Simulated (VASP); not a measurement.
Write the native input for VASP 6.6.1 that does the following.

```yaml
Task: single point
Functional: LDA
Potentials_or_basis: VASP PAW LDA potentials, release 64 (S)
Cutoff: 520 eV
k_mesh: 4 × 4 × 4
Occupations: gaussian, width 0.05 eV
Spin: no spin polarisation
Dipole_correction: no
Further_INCAR_settings: LREAL = Auto; ALGO = Normal; EDIFF = 1e-07; NBANDS = 118
```

The structure of S lies in POSCAR:

```
S
1.0
    0.0000000000      6.1236157621     11.7634128599
    4.9842758429      0.0000000000     11.7634128599
    4.9842758429      6.1236157621      0.0000000000
S
32
Direct
    0.0776478112      0.2809614649      0.2582418971
    0.3831488269      0.2582418971      0.2809614649
    0.2582418971      0.3831488269      0.0776478112
    0.2809614649      0.0776478112      0.3831488269
    0.1723521888      0.9690385351      0.9917581029
    0.8668511731      0.9917581029      0.9690385351
    0.9917581029      0.8668511731      0.1723521888
    0.9690385351      0.1723521888      0.8668511731
    0.3136753681      0.4382581790      0.4109140524
    0.8371524005      0.4109140524      0.4382581790
    0.4109140524      0.8371524005      0.3136753681
    0.4382581790      0.3136753681      0.8371524005
    0.9363246319      0.8117418210      0.8390859476
    0.4128475995      0.8390859476      0.8117418210
    0.8390859476      0.4128475995      0.9363246319
    0.8117418210      0.9363246319      0.4128475995
    0.5218333585      0.3812561725      0.3062314059
    0.7906790631      0.3062314059      0.3812561725
    0.3062314059      0.7906790631      0.5218333585
    0.3812561725      0.5218333585      0.7906790631
    0.7281666415      0.8687438275      0.9437685941
    0.4593209369      0.9437685941      0.8687438275
    0.9437685941      0.4593209369      0.7281666415
    0.8687438275      0.7281666415      0.4593209369
    0.4510504613      0.5645798982      0.1214354301
    0.8629342104      0.1214354301      0.5645798982
    0.1214354301      0.8629342104      0.4510504613
    0.5645798982      0.4510504613      0.8629342104
    0.7989495387      0.6854201018      0.1285645699
    0.3870657896      0.1285645699      0.6854201018
    0.1285645699      0.3870657896      0.7989495387
    0.6854201018      0.7989495387      0.3870657896
```

The input as run:

INCAR

```
PREC = Accurate ; ENCUT = 520
EDIFF = 1E-7 ; ISMEAR = 0
SIGMA = 0.05 ; LREAL = Auto
LASPH = True ; NELM = 60
ALGO = Normal ; ISIF = 2
LWAVE = False ; LCHARG = True
GGA = CA ; LELF = True
LVHAR = True ; NBANDS = 118
LUSENCCL = False
```

KPOINTS

```
Automatic mesh
0
Gamma
  4 4 4
```

Potentials or basis: VASP PAW LDA potentials, release 64 (S).

Launch:

```sh
$ cat potpaw_LDA.64/S/POTCAR > POTCAR
$ mpirun -np 1 vasp_std > vasp.out
```

Results of the run:

```json
{"Pressure": "-0.5 GPa", "Largest force": "0.125 eV/Å", "Band gap on the k mesh": "1.64 eV (least direct gap 1.86 eV)"}
```

Run time: 4.2 min on 1 × NVIDIA H100 80GB with 1 thread of Intel Xeon 8481C, with other jobs on the host, peak memory 2.1 GiB.
